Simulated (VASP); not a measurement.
# C (Im-3m) in VASP: notebook

C is run at these levels: PBE; tasks: electric field gradients.

Program: VASP 6.6.1. These are calculated values, not measurements. Logs are shortened: lines on timing, memory, paths and dates and some standing lists are left out, and cuts for length are marked.

## Step 1: The cell of the first run

The structure is cubic, space group Im-3m (No. 229). Conventional cell: a = 2.392 Å, b = 2.392 Å, c = 2.392 Å, α = 90.00°, β = 90.00°, γ = 90.00°. Within 2.7 Å of C (site symmetry m-3m) lie 14 C at 2.07 to 2.39 Å.

## Step 2: Electric field gradients, PBE (6.84 Å³/atom)

File INCAR:

```
PREC = Accurate
ENCUT = 520
EDIFF = 1E-8
ISMEAR = -1
SIGMA = 0.03
LREAL = False
LASPH = True
NELM = 120
ALGO = Normal
ISIF = 2
LWAVE = False
LCHARG = False
GGA = PE
LEFG = True
NBANDS = 8
GGA_COMPAT = False
```

File KPOINTS:

```
Automatic mesh
0
Gamma
  16 16 16
```

File POSCAR:

```
C
1.0
   -1.1958096804      1.1958096804      1.1958096804
    1.1958096804     -1.1958096804      1.1958096804
    1.1958096804      1.1958096804     -1.1958096804
C
1
Direct
    0.0000000000      0.0000000000      0.0000000000
```

Potentials or basis: VASP PAW PBE potentials, release 64 (C).

On the command line:

```sh
$ cat potpaw_PBE.64/C/POTCAR > POTCAR
$ mpirun -np 1 vasp_std > vasp.out
```

OUTCAR:

```text
PREC = Accurate
   ENCUT = 520
   EDIFF = 1E-8
   ISMEAR = -1
   LREAL = False
   LASPH = True
   NELM = 120
   ISIF = 2
   GGA = PE

 ion  position               nearest neighbor table
   1  0.000  0.000  0.000-

  LATTYP: Found a body centered cubic cell.
 ALAT       =     2.3916193608

  Lattice vectors:

 A1 = (  -1.1958096804,   1.1958096804,   1.1958096804)
 A2 = (   1.1958096804,  -1.1958096804,   1.1958096804)
 A3 = (   1.1958096804,   1.1958096804,  -1.1958096804)

Analysis of symmetry for initial positions (statically):
=====================================================================
 Subroutine PRICEL returns:
 Original cell was already a primitive cell.

 Routine SETGRP: Setting up the symmetry group for a
 body centered cubic supercell.

 Subroutine GETGRP returns: Found 48 space group operations
 (whereof 48 operations were pure point group operations)
 out of a pool of 48 trial point group operations.

The static configuration has the point symmetry O_h .

Analysis of symmetry for dynamics (positions and initial velocities):
=====================================================================
 Subroutine PRICEL returns:
 Original cell was already a primitive cell.

 Routine SETGRP: Setting up the symmetry group for a
 body centered cubic supercell.

 Subroutine GETGRP returns: Found 48 space group operations
 (whereof 48 operations were pure point group operations)
 out of a pool of 48 trial point group operations.

The dynamic configuration has the point symmetry O_h .

 Subroutine INISYM returns: Found 48 space group operations
 (whereof 48 operations are pure point group operations),
 and found     1 'primitive' translations

----------------------------------------------------------------------------------------

                                     Primitive cell

  volume of cell :       6.8398

  direct lattice vectors                    reciprocal lattice vectors
    -1.195809680  1.195809680  1.195809680     0.000000000  0.418126737  0.418126737
     1.195809680 -1.195809680  1.195809680     0.418126737  0.000000000  0.418126737
     1.195809680  1.195809680 -1.195809680     0.418126737  0.418126737  0.000000000

  length of vectors
     2.071203123  2.071203123  2.071203123     0.591320503  0.591320503  0.591320503

  position of ions in fractional coordinates (direct lattice)
     0.000000000  0.000000000  0.000000000

  ion indices of the primitive-cell ions
   primitive index   ion index
                 1           1

----------------------------------------------------------------------------------------

 KPOINTS: Automatic mesh

Automatic generation of k-mesh.
 Grid dimensions read from file:
 generate k-points for:   16   16   16

 Generating k-lattice:

  Cartesian coordinates                     Fractional coordinates (reciprocal lattice)
     0.000000000  0.026132921  0.026132921     0.062500000  0.000000000  0.000000000
     0.026132921  0.000000000  0.026132921     0.000000000  0.062500000  0.000000000
     0.026132921  0.026132921  0.000000000     0.000000000  0.000000000  0.062500000

  Length of vectors
     0.036957531  0.036957531  0.036957531

  Shift w.r.t. Gamma in fractional coordinates (k-lattice)
     0.000000000  0.000000000  0.000000000

 Subroutine IBZKPT returns following result:
 ===========================================

 Found    145 irreducible k-points:

 Following reciprocal coordinates:
            Coordinates               Weight
  0.000000  0.000000  0.000000      1.000000
  0.062500  0.000000  0.000000     12.000000
  0.125000  0.000000  0.000000     12.000000
  0.187500  0.000000  0.000000     12.000000
  0.250000  0.000000  0.000000     12.000000
  0.312500  0.000000  0.000000     12.000000
[... 16 lines left out ...]
  0.187500  0.187500  0.000000     24.000000
  0.250000  0.187500 -0.000000     48.000000
 [... further k-points ...]
   k-points           NKPTS =    145   k-points in BZ     NKDIM =    145   number of bands    NBANDS=      8
   number of dos      NEDOS =    301   number of ions     NIONS =      1
   total plane-waves  NPLWV =   4096
   dimension x,y,z NGX =    16 NGY =   16 NGZ =   16
   dimension x,y,z NGXF=    32 NGYF=   32 NGZF=   32
   ions per type =               1
   NGX,Y,Z   is equivalent  to a cutoff of  12.84, 12.84, 12.84 a.u.
   NGXF,Y,Z  is equivalent  to a cutoff of  25.68, 25.68, 25.68 a.u.
 SYSTEM =  unknown system
   PREC   = accura    normal or accurate (medium, high low for compatibility)
   ISTART =      0    job   : 0-new  1-cont  2-samecut
   ICHARG =      2    charge: 1-file 2-atom 10-const
   ISPIN  =      1    spin polarized calculation?
   LNONCOLLINEAR =      F non collinear calculations
   LSORBIT =      F    spin-orbit coupling
   LASPH  =      T    aspherical Exc in radial PAW
   ENCUT  =  520.0 eV  38.22 Ry    6.18 a.u.   3.85  3.85  3.85*2*pi/ulx,y,z
   NELM   =    120;   NELMIN=  2; NELMDL= -5     # of ELM steps
   EDIFF  = 0.1E-07   stopping-criterion for ELM
   LREAL  =      F    real-space projection
   EDIFFG = 0.1E-06   stopping-criterion for IOM
   NSW    =      0    number of steps for IOM
   IBRION =     -1    ionic relax: 0-MD 1-quasi-New 2-CG
   NFREE  =      0    steps in history (QN), initial steepest desc. (CG)
   ISIF   =      2    stress and relaxation
   ISYM   =      2    0-nonsym 1-usesym 2-fastsym
   POTIM  = 0.5000    time-step for ionic-motion
   TEBEG  =    0.0;   TEEND  =   0.0 temperature during run
   PSTRESS=    0.0 pullay stress
   NELECT =       4.0000    total number of electrons
   NUPDOWN=      -1.0000    fix difference up-down
   EMIN   =  10.00;   EMAX   =-10.00  energy-range for DOS
   EFERMI =   0.00;   METHOD = LEGACY
   ISMEAR =    -1;   SIGMA  =   0.03  broadening in eV -4-tet -1-fermi 0-gaus
   EFERMI_NEDOS =   21; number of points for ismear=-14 and -15
   IALGO  =     38    algorithm
   IMIX   =      4    mixing-type and parameters
     AMIX     =   0.40;   BMIX     =  1.00
     AMIX_MAG =   1.60;   BMIX_MAG =  1.00
  volume/ion in A,a.u.               =       6.84        46.16
  Fermi-wavevector in a.u.,A,eV,Ry     =   1.369029  2.587090 25.500603  1.874241
  Thomas-Fermi vector in A             =   2.494941
   LORBIT       =      0    0 simple, 1 ext, 2 COOP (PROOUT), +10 PAW based schemes
   GGA     = PE    functional components
   LHFCALC =     F    Hartree Fock is set to
   AEXX    =    0.0000 exact exchange contribution
   IVDW    =     0    specifies the selected vdW correction
   LEPSILON=     F    determine dielectric tensor
   LRPA    =     F    only Hartree local field effects (RPA)
 non-spin polarized calculation
  energy-cutoff  :      520.00
  volume of cell :        6.84
 maximum number of plane-waves:       197
   NGX =  7   NGY =  7   NGZ =  7

 number of electron       4.0000000 magnetization

 Free energy of the ion-electron system (eV)
  ---------------------------------------------------
  ext. energy  EPLUGINS =         0.00000000
  ---------------------------------------------------
  free energy    TOTEN  =        -4.86393543 eV

  energy without entropy =       -4.86204790  energy(sigma->0) =       -4.86299166

 E-fermi :   8.1822     XC(G=0): -13.0111

 val. band max:        8.1780304366   @ k =   0.3125   0.1875   0.1875
 cond. band min:       8.1875558590   @ k =  -0.4375   0.4375   0.3125
 fundamental gap:      0.0095254224
 Fermi energy:         8.1821758287

 k-point     1 :       0.0000    0.0000    0.0000
  band No.  band energies     occupation
      1     -11.1200      2.00000
      2      17.0327      0.00000
      3      17.0327      0.00000
      4      17.0327      0.00000
      5      41.0424      0.00000
      6      41.0424      0.00000
      7      41.0424      0.00000
      8      42.7518      0.00000

 k-point     2 :       0.0625    0.0000    0.0000
  band No.  band energies     occupation
      1     -10.9479      2.00000
      2      16.6102      0.00000
      3      16.7956      0.00000
      4      16.9835      0.00000
      5      39.7164      0.00000
      6      39.8516      0.00000
      7      41.6435      0.00000
      8      42.7762      0.00000
[... 221 lines left out ...]
 k-point    23 :       0.1875    0.1875    0.0000
  band No.  band energies     occupation
      1      -6.5107      2.00000
      2       9.4161      0.00000
      3      11.2969      0.00000
      4      15.1471      0.00000
      5      32.3229      0.00000
      6      32.9799      0.00000
      7      41.5923      0.00000
      8      43.1153      0.00000

 k-point    24 :       0.2500    0.1875   -0.0000
  band No.  band energies     occupation
      1      -4.8313      2.00000
      2       7.2703      2.00000
      3       9.8813      0.00000
      4      14.7420      0.00000
      5      32.1045      0.00000
      6      32.8589      0.00000
      7      40.9044      0.00000
      8      44.1694      0.00000

 [... further k-points ...]

------------------------ aborting loop because EDIFF is reached ----------------------------------------

  FORCE on cell =-STRESS in cart. coord.  units (eV):
  Direction    XX          YY          ZZ          XY          YZ          ZX
  --------------------------------------------------------------------------------------
  -------------------------------------------------------------------------------------
  Total       -0.2120239     -0.2120239     -0.2120239      0.0000000      0.0000000     -0.0000000
  in kB      -49.6648649    -49.6648649    -49.6648649      0.0000000      0.0000000     -0.0000000
  external PRESSURE =     -49.6648649 kB  Pullay stress =       0.0000000 kB

 VOLUME and BASIS-vectors are now :
 -----------------------------------------------------------------------------
  energy-cutoff  :      520.00
  volume of cell :        6.84
      direct lattice vectors                 reciprocal lattice vectors
    -1.195809680  1.195809680  1.195809680     0.000000000  0.418126737  0.418126737
     1.195809680 -1.195809680  1.195809680     0.418126737  0.000000000  0.418126737
     1.195809680  1.195809680 -1.195809680     0.418126737  0.418126737  0.000000000

 POSITION                                       TOTAL-FORCE (eV/Angst)
 -----------------------------------------------------------------------------------
      0.00000      0.00000      0.00000         0.000000      0.000000     -0.000000
 -----------------------------------------------------------------------------------
    total drift:                                0.000000     -0.000000     -0.000000

  FREE ENERGIE OF THE ION-ELECTRON SYSTEM (eV)
  ---------------------------------------------------
  free  energy   TOTEN  =        -4.8639354260 eV

  energy  without entropy=       -4.8620478958  energy(sigma->0) =       -4.86299166

 Electric field gradients (V/A^2)
---------------------------------------------------------------------
 ion       V_xx      V_yy      V_zz      V_xy      V_xz      V_yz
---------------------------------------------------------------------
   1      -0.000    -0.000     0.000    -0.000    -0.000    -0.000
---------------------------------------------------------------------

 Electric field gradients after diagonalization (V/A^2)
 (convention: |V_zz| > |V_xx| > |V_yy|)
----------------------------------------------------------------------
 ion       V_xx      V_yy      V_zz     asymmetry (V_yy - V_xx)/ V_zz
----------------------------------------------------------------------
   1       0.000     0.000    -0.000       0.000
----------------------------------------------------------------------

           NMR quadrupolar parameters

 Cq : quadrupolar parameter    Cq=e*Q*V_zz/h
 eta: asymmetry parameters     (V_yy - V_xx)/ V_zz
 Q  : nuclear electric quadrupole moment in mb (millibarn)
----------------------------------------------------------------------
 ion       Cq(MHz)       eta       Q (mb)
----------------------------------------------------------------------
   1      -0.000       0.000       1.000
----------------------------------------------------------------------
```

Run time: 4.9 s. Hardware: 1 thread of Intel Xeon 8259CL, shared host; peak memory 0.11 GiB.

What came out:

| Quantity | Value |
| --- | --- |
| Free energy | -4.8639 eV |
| Pressure | -5.0 GPa |
| Band gap on the k mesh | zero (bands 2 and 3 overlap by 13.59 eV) |
| Largest electric field gradient by atom | zero within the noise of the run |

Levels at points of the mesh, in eV from the Fermi level:
```
           k point  band 1  band 2  band 3  band 4  band 5  band 6  band 7
(0.00, 0.00, 0.00)  -19.30    8.85    8.85    8.85   32.86   32.86   32.86
(0.50, 0.00, 0.00)   -8.62   -8.55    4.33    7.50   21.35   22.62   34.59
(0.50, 0.50, 0.50)   -1.50   -1.50   -1.50    0.31   11.97   11.97   42.87
```

Caveat: the cell stands under tension.

[end of part 1 of 2]
